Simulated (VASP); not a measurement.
# GaN (P6_3mc) in VASP: relaxation of cell and atoms with PBEsol

Aim: the relaxation of cell and atoms of GaN with PBEsol.

Program: VASP 6.6.1. These are calculated values, not measurements. Logs are shortened: lines on timing, memory, paths and dates and some standing lists are left out, and cuts for length are marked.

### 1 The cell of the first run

Symmetry: P6_3mc, No. 186, hexagonal system. Conventional cell: a = 3.182 Å, b = 3.182 Å, c = 5.185 Å, α = 90.00°, β = 90.00°, γ = 120.00°. Within 2.6 Å of Ga (site symmetry 3m) lie 4 N at 1.95 Å. Within 2.6 Å of N (site symmetry 3m) lie 4 Ga at 1.95 Å.

### 2 Relaxation of cell and atoms, PBEsol

Input file INCAR:

```
SYSTEM = GaN
ALGO = Normal
EDIFF = 1E-7
EDIFFG = -0.015
ENCUT = 600
GGA = PS
IBRION = 2
ISIF = 3
ISMEAR = 0
LASPH = .True.
LCHARG = .False.
LREAL = .False.
LWAVE = .False.
NELM = 60
NSW = 80
PREC = Accurate
SIGMA = 0.1
```

Input file KPOINTS:

```
k-points
0
Gamma
  10 6 6
  0 0 0
```

Input file POSCAR:

```
GaN
1.0
    1.5912354902      2.7561007159      0.0000000000
    0.0000000000      0.0000000000      5.1853625407
    4.7737064707     -2.7561007159      0.0000000000
Ga N
4 4
Direct
    0.5000000000      0.4990712460      0.1666666667
    0.0000000000      0.4990712460      0.6666666667
    0.5000000000     -0.0009287540      0.8333333333
    0.0000000000     -0.0009287540      0.3333333333
    0.5000000000      0.8758287540      0.1666666667
    0.0000000000      0.8758287540      0.6666666667
    0.5000000000      0.3758287540      0.8333333333
    0.0000000000      0.3758287540      0.3333333333
```

Potentials or basis: VASP PAW PBE potentials, release 64 (Ga_d, N).

Command:

```bash
$ cat potpaw_PBE.64/Ga_d/POTCAR potpaw_PBE.64/N/POTCAR > POTCAR
$ mpirun -np 1 vasp_std > vasp.out
```

OUTCAR:

```text
SYSTEM = GaN
   EDIFF = 1E-7
   EDIFFG = -0.015
   ENCUT = 600
   GGA = PS
   IBRION = 2
   ISIF = 3
   ISMEAR = 0
   LASPH = .True.
   LREAL = .False.
   NELM = 60
   NSW = 80
   PREC = Accurate

 ion  position               nearest neighbor table
   1  0.500  0.499  0.167-   8 1.95   8 1.95   7 1.95   5 1.95
   2  0.000  0.499  0.667-   7 1.95   7 1.95   8 1.95   6 1.95
   3  0.500  0.999  0.833-   6 1.95   6 1.95   5 1.95   7 1.95
   4  0.000  0.999  0.333-   5 1.95   5 1.95   6 1.95   8 1.95
   5  0.500  0.876  0.167-   4 1.95   4 1.95   3 1.95   1 1.95
   6  0.000  0.876  0.667-   3 1.95   3 1.95   4 1.95   2 1.95
   7  0.500  0.376  0.833-   2 1.95   2 1.95   1 1.95   3 1.95
   8  0.000  0.376  0.333-   1 1.95   1 1.95   2 1.95   4 1.95

  LATTYP: Found a simple orthorhombic cell.
 ALAT       =     3.1824709805
 B/A-ratio  =     1.6293510837
 C/A-ratio  =     1.7320508076

  Lattice vectors:

 A1 = (   1.5912354902,   2.7561007159,   0.0000000000)
 A2 = (   0.0000000000,   0.0000000000,   5.1853625407)
 A3 = (   4.7737064707,  -2.7561007159,   0.0000000000)

Analysis of symmetry for initial positions (statically):
=====================================================================
 Subroutine PRICEL returns following result:

  LATTYP: Found a hexagonal cell.
 ALAT       =     3.1824709805
 C/A-ratio  =     1.6293510837

  Lattice vectors:

 A1 = (   3.1824709805,   0.0000000000,   0.0000000000)
 A2 = (  -1.5912354902,   2.7561007159,   0.0000000000)
 A3 = (   0.0000000000,   0.0000000000,   5.1853625407)

   2 primitive cells build up your supercell.

 Routine SETGRP: Setting up the symmetry group for a
 simple orthorhombic supercell.

 Subroutine GETGRP returns: Found  4 space group operations
 (whereof  2 operations were pure point group operations)
 out of a pool of  8 trial point group operations.

The static configuration has the point symmetry C_1h.
 The point group associated with its full space group is C_2v.

Analysis of symmetry for dynamics (positions and initial velocities):
=====================================================================
 Subroutine PRICEL returns following result:

  LATTYP: Found a hexagonal cell.
 ALAT       =     3.1824709805
 C/A-ratio  =     1.6293510837

  Lattice vectors:

 A1 = (   3.1824709805,   0.0000000000,   0.0000000000)
 A2 = (  -1.5912354902,   2.7561007159,   0.0000000000)
 A3 = (   0.0000000000,   0.0000000000,   5.1853625407)

   2 primitive cells build up your supercell.

 Routine SETGRP: Setting up the symmetry group for a
 simple orthorhombic supercell.

 Subroutine GETGRP returns: Found  4 space group operations
 (whereof  2 operations were pure point group operations)
 out of a pool of  8 trial point group operations.

The dynamic configuration has the point symmetry C_1h.
 The point group associated with its full space group is C_2v.

 Subroutine INISYM returns: Found  4 space group operations
 (whereof  2 operations are pure point group operations),
 and found     2 'primitive' translations

----------------------------------------------------------------------------------------

                                     Primitive cell

  volume of cell :      45.4819

  direct lattice vectors                    reciprocal lattice vectors
     3.182470980  0.000000000  0.000000000     0.314221247  0.181415722  0.000000000
    -1.591235490  2.756100716  0.000000000     0.000000000  0.362831443  0.000000000
     0.000000000  0.000000000  5.185362541     0.000000000  0.000000000  0.192850547

  length of vectors
     3.182470980  3.182470980  5.185362541     0.362831443  0.362831443  0.192850547

  position of ions in fractional coordinates (direct lattice)
     0.666666667  0.333333333  0.499071246
     0.333333333  0.666666667  0.999071246
     0.666666667  0.333333333  0.875828754
     0.333333333  0.666666667  0.375828754

  ion indices of the primitive-cell ions
   primitive index   ion index
                 1           1
                 2           3
                 3           5
                 4           7

----------------------------------------------------------------------------------------

 KPOINTS: k-points

Automatic generation of k-mesh.
 Grid dimensions read from file:
 generate k-points for:   10    6    6

 Generating k-lattice:

  Cartesian coordinates                     Fractional coordinates (reciprocal lattice)
     0.015711062  0.027212358  0.000000000     0.100000000  0.000000000  0.000000000
     0.000000000  0.000000000  0.032141758     0.000000000  0.166666667  0.000000000
     0.026185104 -0.015117977  0.000000000    -0.000000000  0.000000000  0.166666667

  Length of vectors
     0.031422125  0.032141758  0.030235954

  Shift w.r.t. Gamma in fractional coordinates (k-lattice)
     0.000000000  0.000000000  0.000000000

 Subroutine IBZKPT returns following result:
 ===========================================

 Found     96 irreducible k-points:

 Following reciprocal coordinates:
            Coordinates               Weight
  0.000000  0.000000  0.000000      1.000000
  0.100000  0.000000  0.000000      2.000000
  0.200000  0.000000  0.000000      2.000000
  0.300000  0.000000 -0.000000      2.000000
  0.400000  0.000000 -0.000000      2.000000
  0.500000  0.000000  0.000000      1.000000
[... 16 lines left out ...]
  0.400000  0.500000 -0.000000      2.000000
  0.500000  0.500000  0.000000      1.000000
 [... further k-points ...]
   k-points           NKPTS =     96   k-points in BZ     NKDIM =     96   number of bands    NBANDS=     43
   number of dos      NEDOS =    301   number of ions     NIONS =      8
   total plane-waves  NPLWV =  56448
   dimension x,y,z NGX =    28 NGY =   42 NGZ =   48
   dimension x,y,z NGXF=    56 NGYF=   84 NGZF=   96
   ions per type =               4   4
   NGX,Y,Z   is equivalent  to a cutoff of  14.63, 13.47, 14.48 a.u.
   NGXF,Y,Z  is equivalent  to a cutoff of  29.25, 26.93, 28.95 a.u.
 SYSTEM =  GaN
   PREC   = accura    normal or accurate (medium, high low for compatibility)
   ISTART =      0    job   : 0-new  1-cont  2-samecut
   ICHARG =      2    charge: 1-file 2-atom 10-const
   ISPIN  =      1    spin polarized calculation?
   LNONCOLLINEAR =      F non collinear calculations
   LSORBIT =      F    spin-orbit coupling
   LASPH  =      T    aspherical Exc in radial PAW
   ENCUT  =  600.0 eV  44.10 Ry    6.64 a.u.   6.36 10.36 11.01*2*pi/ulx,y,z
   NELM   =     60;   NELMIN=  2; NELMDL= -5     # of ELM steps
   EDIFF  = 0.1E-06   stopping-criterion for ELM
   LREAL  =      F    real-space projection
   EDIFFG = -.1E-01   stopping-criterion for IOM
   NSW    =     80    number of steps for IOM
   IBRION =      2    ionic relax: 0-MD 1-quasi-New 2-CG
   NFREE  =      1    steps in history (QN), initial steepest desc. (CG)
   ISIF   =      3    stress and relaxation
   ISYM   =      2    0-nonsym 1-usesym 2-fastsym
   POTIM  = 0.5000    time-step for ionic-motion
   TEBEG  =    0.0;   TEEND  =   0.0 temperature during run
   PSTRESS=    0.0 pullay stress
   NELECT =      72.0000    total number of electrons
   NUPDOWN=      -1.0000    fix difference up-down
   EMIN   =  10.00;   EMAX   =-10.00  energy-range for DOS
   EFERMI =   0.00;   METHOD = LEGACY
   ISMEAR =     0;   SIGMA  =   0.10  broadening in eV -4-tet -1-fermi 0-gaus
   EFERMI_NEDOS =   21; number of points for ismear=-14 and -15
   IALGO  =     38    algorithm
   IMIX   =      4    mixing-type and parameters
     AMIX     =   0.40;   BMIX     =  1.00
     AMIX_MAG =   1.60;   BMIX_MAG =  1.00
  volume/ion in A,a.u.               =      11.37        76.73
  Fermi-wavevector in a.u.,A,eV,Ry     =   1.514361  2.861728 31.202098  2.293290
  Thomas-Fermi vector in A             =   2.624029
   LORBIT       =      0    0 simple, 1 ext, 2 COOP (PROOUT), +10 PAW based schemes
   GGA     = PS    functional components
   LHFCALC =     F    Hartree Fock is set to
   AEXX    =    0.0000 exact exchange contribution
   IVDW    =     0    specifies the selected vdW correction
   LEPSILON=     F    determine dielectric tensor
   LRPA    =     F    only Hartree local field effects (RPA)
 conjugate gradient relaxation of ions
 non-spin polarized calculation
 Gauss-broadening in eV      SIGMA  =   0.10
  energy-cutoff  :      600.00
  volume of cell :       90.96
 maximum number of plane-waves:      3066
 NGX is ok and might be reduce to    28
   NGX = 13   NGY = 21   NGZ = 23

--------------------------------------- Ionic step        1  -------------------------------------------

 number of electron      71.9999987 magnetization

 Free energy of the ion-electron system (eV)
  ---------------------------------------------------
  ext. energy  EPLUGINS =         0.00000000
  ---------------------------------------------------
  free energy    TOTEN  =       -52.54441545 eV

  energy without entropy =      -52.54441545  energy(sigma->0) =      -52.54441545

------------------------ aborting loop because EDIFF is reached ----------------------------------------

  FORCE on cell =-STRESS in cart. coord.  units (eV):
  Direction    XX          YY          ZZ          XY          YZ          ZX
  --------------------------------------------------------------------------------------
  -------------------------------------------------------------------------------------
  Total       -0.1983819     -0.1981890     -0.2268804      0.0001670      0.0000000      0.0000000
  in kB       -3.4941698     -3.4907726     -3.9961241      0.0029421      0.0000000      0.0000000
  external PRESSURE =      -3.6603555 kB  Pullay stress =       0.0000000 kB
[... 69 lines left out ...]
  energy  without entropy=      -52.5444337852  energy(sigma->0) =      -52.54443379

--------------------------------------- Ionic step        3  -------------------------------------------

 number of electron      71.9999987 magnetization

 Free energy of the ion-electron system (eV)
  ---------------------------------------------------
  ext. energy  EPLUGINS =         0.00000000
  ---------------------------------------------------
  free energy    TOTEN  =       -52.54461847 eV

  energy without entropy =      -52.54461847  energy(sigma->0) =      -52.54461847

 E-fermi :   5.6806     XC(G=0): -11.9392

 val. band max:        5.2573927672   @ k =   0.0000   0.0000   0.0000
 cond. band min:       7.1652340179   @ k =   0.0000   0.0000   0.0000
 fundamental gap:      1.9078412507
 Fermi energy:         5.6805785575

 k-point     1 :       0.0000    0.0000    0.0000
  band No.  band energies     occupation
      1     -10.7774      2.00000
      2      -9.8132      2.00000
      3      -9.8018      2.00000
      4      -9.6224      2.00000
      5      -8.1492      2.00000
      6      -8.1334      2.00000
[... 1093 lines left out ...]
     42      13.1950      0.00000
     43      13.1950      0.00000

 [... further k-points ...]

------------------------ aborting loop because EDIFF is reached ----------------------------------------

  FORCE on cell =-STRESS in cart. coord.  units (eV):
  Direction    XX          YY          ZZ          XY          YZ          ZX
  --------------------------------------------------------------------------------------
  -------------------------------------------------------------------------------------
  Total       -0.0055054     -0.0053055      0.0084877      0.0001731      0.0000000      0.0000000
  in kB       -0.0971536     -0.0936263      0.1497834      0.0030548      0.0000000      0.0000000
  external PRESSURE =      -0.0136655 kB  Pullay stress =       0.0000000 kB
[... 23 lines left out ...]
  FREE ENERGIE OF THE ION-ELECTRON SYSTEM (eV)
  ---------------------------------------------------
  free  energy   TOTEN  =       -52.5446184748 eV

  energy  without entropy=      -52.5446184748  energy(sigma->0) =      -52.54461847

 reached required accuracy - stopping structural energy minimisation
```

Wall time 38 min (1 thread of Oxide Virtual Turin-like, shared host); peak memory 0.44 GiB.

Results:

```
Free energy                           : -52.5446 eV
Relaxed volume                        : 11.35 Å³/atom
Relaxed cell                          : a = 3.181 Å, b = 5.182 Å, c = 5.509 Å, α = 90.00°, β = 90.00°, γ = 90.00°
Space group after relaxing (to 0.1 Å) : P6_3mc (No. 186)
Energy gained by relaxing             : 0.0 meV/atom
Ionic steps                           : 3
Pressure after relaxing               : 0.0 GPa
Largest force after relaxing          : 0.003 eV/Å
Band gap on the k mesh                : 1.91 eV
```

Forces in eV/Å, atoms in the order of the input:
```
Ga   0.000  0.000  0.003
Ga   0.000  0.000  0.003
Ga   0.000  0.000  0.003
Ga   0.000  0.000  0.003
N    0.000  0.000 -0.003
N    0.000  0.000 -0.003
N    0.000  0.000 -0.003
N    0.000  0.000 -0.003
```

Step by step:
```csv
step,energy change (eV),largest force (eV/Å),pressure (GPa),volume (Å³)
1,0.0000,0.0085,-0.37,90.96
2,0.0000,0.0020,0.35,90.62
3,-0.0002,0.0033,0.00,90.79
```

Final structure:
```
Ga N
1.0
     1.59027    2.75442    0.00000
     0.00000    0.00000    5.18175
     4.77080   -2.75442    0.00000
Ga N
4 4
Cartesian
  1.5903 0.9181 2.5863
  3.1805 -1.8363 2.5863
  4.7708 -0.9181 5.1771
  1.5903 -0.9181 5.1771
  1.5903 0.9181 4.5381
  3.1805 -1.8363 4.5381
  4.7708 -0.9181 1.9472
  3.1805 1.8363 1.9472
```

Levels at points of the mesh, in eV from the valence-band top:
```csv
k point,band 33,band 34,band 35,band 36,band 37,band 38,band 39,band 40
"(0.00, 0.00, 0.00)",-1.02,-0.04,0.00,0.00,1.91,4.22,4.95,5.53
"(0.50, 0.00, 0.00)",-2.14,-2.14,-1.95,-1.95,5.62,5.62,6.65,6.65
"(0.00, 0.50, 0.00)",-0.54,-0.54,-0.54,-0.54,4.23,4.23,4.31,4.31
"(0.50, 0.50, 0.00)",-1.67,-1.67,-1.67,-1.67,5.78,5.78,5.78,5.78
"(0.00, 0.00, 0.50)",-0.73,-0.73,-0.51,-0.51,4.26,4.26,5.89,5.89
"(0.50, 0.00, 0.50)",-2.26,-2.26,-1.02,-1.02,4.95,4.95,5.53,5.53
"(0.00, 0.50, 0.50)",-1.31,-1.31,-1.31,-1.31,5.18,5.18,5.18,5.18
"(0.50, 0.50, 0.50)",-1.93,-1.93,-1.93,-1.93,4.31,4.31,4.31,4.31
```

Caveat: the PAW data sets were made with another functional, which shifts forces and pressure a little.
